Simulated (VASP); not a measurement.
Set up this calculation in VASP 6.6.1, as the native input.

| Property | Result |
| --- | --- |
| Task | G0W0 quasiparticle levels |
| Functional | PBEsol |
| Potentials or basis | VASP PAW PBE potentials, release 64 (Ca_sv_GW, F_GW) |
| Cutoff | 500 eV |
| k mesh | 4 × 4 × 4 |
| Occupations | gaussian, width 0.01 eV |
| Spin | no spin polarisation |
| Dipole correction | no |
| GW scheme | G0W0 |
| GW iterations | 1 |
| Cutoff of the response function | 60 |
| Frequency points | 48 |
| Empty bands | 105 |
| Further INCAR settings | ALGO = EVGW0; EDIFF = 1e-08; NBANDS = 117 |

CaF2:

```
Ca F
1.0
     0.00000    2.71959    2.71959
     2.71959    0.00000    2.71959
     2.71959    2.71959    0.00000
Ca F
1 2
Direct
  0.00000 0.00000 0.00000
  0.25000 0.25000 0.25000
  0.75000 0.75000 0.75000
```

One way to write it, as run:

POSCAR

```
CaF2
1.0
    0.0000000000      2.7195929737      2.7195929737
    2.7195929737      0.0000000000      2.7195929737
    2.7195929737      2.7195929737      0.0000000000
Ca F
1 2
Direct
    0.0000000000      0.0000000000      0.0000000000
    0.2500000000      0.2500000000      0.2500000000
    0.7500000000      0.7500000000      0.7500000000
```

INCAR.step1

```
SYSTEM = CaF2
PREC     = Accurate       ! precision mode
ENCUT    = 500            ! plane-wave cutoff, eV
EDIFF    = 1E-8           ! SCF threshold, eV
ISMEAR   = 0              ! smearing method
SIGMA    = 0.01           ! smearing width, eV
LREAL    = .False.        ! projectors in reciprocal space
LASPH    = .True.         ! aspherical terms in the spheres
NELM     = 100            ! most SCF steps
ALGO     = Normal         ! electronic algorithm
LWAVE    = .True.         ! write WAVECAR
LCHARG   = .False.        ! write CHGCAR
GGA      = PS             ! functional
```

INCAR.step2

```
SYSTEM = CaF2
PREC     = Accurate       ! precision mode
ENCUT    = 500            ! plane-wave cutoff, eV
EDIFF    = 1E-8           ! SCF threshold, eV
ISMEAR   = 0              ! smearing method
SIGMA    = 0.01           ! smearing width, eV
LREAL    = .False.        ! projectors in reciprocal space
LASPH    = .True.         ! aspherical terms in the spheres
NELM     = 1              ! most SCF steps
ALGO     = Exact          ! electronic algorithm
LWAVE    = .True.         ! write WAVECAR
LCHARG   = .False.        ! write CHGCAR
GGA      = PS             ! functional
NBANDS   = 117            ! bands
LOPTICS  = .True.         ! frequency-dependent dielectric function
ISTART   = 1
```

INCAR.step3

```
SYSTEM = CaF2
PREC     = Accurate       ! precision mode
ENCUT    = 500            ! plane-wave cutoff, eV
EDIFF    = 1E-8           ! SCF threshold, eV
ISMEAR   = 0              ! smearing method
SIGMA    = 0.01           ! smearing width, eV
LREAL    = .False.        ! projectors in reciprocal space
LASPH    = .True.         ! aspherical terms in the spheres
ALGO     = EVGW0          ! electronic algorithm
LWAVE    = .False.        ! write WAVECAR
LCHARG   = .False.        ! write CHGCAR
GGA      = PS             ! functional
NELMGW   = 1            
NBANDS   = 117            ! bands
ENCUTGW  = 60.0           ! cutoff of the response function
NOMEGA   = 48             ! frequency points
PRECFOCK = Fast         
ISTART   = 1            
NBANDSGW = 20
```

KPOINTS

```
regular mesh
0
Gamma
  4 4 4
  0 0 0
```

Potentials or basis: VASP PAW PBE potentials, release 64 (Ca_sv_GW, F_GW).

The run is started by

```console
$ cat potpaw_PBE.64/Ca_sv_GW/POTCAR potpaw_PBE.64/F_GW/POTCAR > POTCAR
$ cp INCAR.step1 INCAR
$ mpirun -np 1 vasp_std > vasp.out
$ cp INCAR.step2 INCAR
$ mpirun -np 1 vasp_std > vasp.out
$ cp INCAR.step3 INCAR
$ mpirun -np 1 vasp_std > vasp.out
```

It gave:

The band gap on the k mesh, mean-field level is 7.19 eV, indirect (least direct gap 7.44 eV) and the quasiparticle gap is 10.56 eV. The least direct quasiparticle gap is 10.86 eV.

Caveat: the k points lie up to 0.50 Å⁻¹ apart; bands, screening cutoff and mesh are small and nothing is extrapolated, so the quasiparticle values aren't converged.

Wall time 97 s on 1 thread of AMD EPYC 9R45 96-Core Processor (Zen 5) (shared host), peak memory 0.34 GiB.
